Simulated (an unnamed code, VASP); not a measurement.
## One calculation of Li2O, two programs

The input INCAR:

```
SYSTEM = Li2O
  ALGO = Normal
  EDIFF = 1E-6
  ENCUT = 520
  GGA = PS
  ISIF = 2
  ISMEAR = -1
  LASPH = .True.
  LCHARG = .True.
  LELF = .True.
  LREAL = .False.
  LVHAR = .True.
  LWAVE = .False.
  NBANDS = 13
  NELM = 100
  PREC = Accurate
  SIGMA = 0.05
```

KPOINTS

```
k-points
0
Gamma
  10 10 10
  0 0 0
```

Contents of POSCAR:

```
Li2O
1.0
    0.0000000000      2.3268543819      2.3268543819
    2.3268543819      0.0000000000      2.3268543819
    2.3268543819      2.3268543819      0.0000000000
O Li
1 2
Direct
   -0.0148270000      0.0070780000      0.0158070000
    0.2570830000      0.2347420000      0.2750520000
    0.7512980000      0.7399790000      0.7535160000
```

input.yaml

```yaml
crystal:
  lattice:
    - [0.0, 2.3268543819, 2.3268543819]
    - [2.3268543819, 0.0, 2.3268543819]
    - [2.3268543819, 2.3268543819, 0.0]
  atoms:
    - { symbol: O, position: [-0.014827, 0.007078, 0.015807] }
    - { symbol: Li, position: [0.257083, 0.234742, 0.275052] }
    - { symbol: Li, position: [0.751298, 0.739979, 0.753516] }
hamiltonian:
  xc: pbesol
  pseudopotentials: { kind: paw }
kpoints:
  mp_grid: { grid: [10, 10, 10] }
scf:
  occupations: { method: fermi_dirac, width: 0.05 }
output:
  forces: true
  stress: true
  eigenvalues: true
  write_density: true
  write_potential: true
  elf: true
  volumetric_format: npy
```

Change from the starting cell: atoms moved at random, drawn with an rms of 0.05 Å.

Alike in both runs: task single point; functional PBEsol; k mesh 10 × 10 × 10; occupations fermi-dirac, width 0.05 eV; no spin polarisation.

```csv
,VASP,unnamed code
version,VASP 6.6.1,unnamed code
potentials or method,"VASP PAW PBE potentials, release 64 (O, Li_sv)",unnamed-code PAW
plane-wave cutoff (eV),520,420
valence electrons in the cell,12,12
```

|  | VASP | unnamed code | unnamed code less VASP |
| --- | --- | --- | --- |
| gap on the k mesh at the Fermi level (eV) | 4.71 | 4.72 | +0.015 |
| least direct gap on the mesh (eV) | 4.94 | 4.92 | -0.012 |
| rms of the force components (eV/Å) | 0.171 | 0.164 | -0.0063 |

VASP's potentials were made for PBE, not for PBEsol. Atom by atom the forces differ by 0.007 eV/Å (rms over components). With one functional, cell and mesh, what is left measures potentials, basis and numerics.

Noted on VASP's run: the cutoff is under 1.25 times that of the potentials, so the pressure is a little rough.

Cost of the runs:

|  | VASP | unnamed code |
| --- | --- | --- |
| wall time | not given | 10 s |
| run on | 1 core | 1 thread |
| processor | Intel Xeon Platinum 8559C (Emerald Rapids) | Intel Xeon at 2.3 GHz |
| launch command | `mpirun -np 1 vasp_std > vasp.out` | `dft run input.yaml --threads 1 --pin off --max-ram 3584MiB --backend cpu --events-out ev --progress --plain --runs-dir out` |

Each run was timed once on a host shared with other jobs, which can slow it. A run may also have computed things that aren't shown. The unnamed code was a development build.
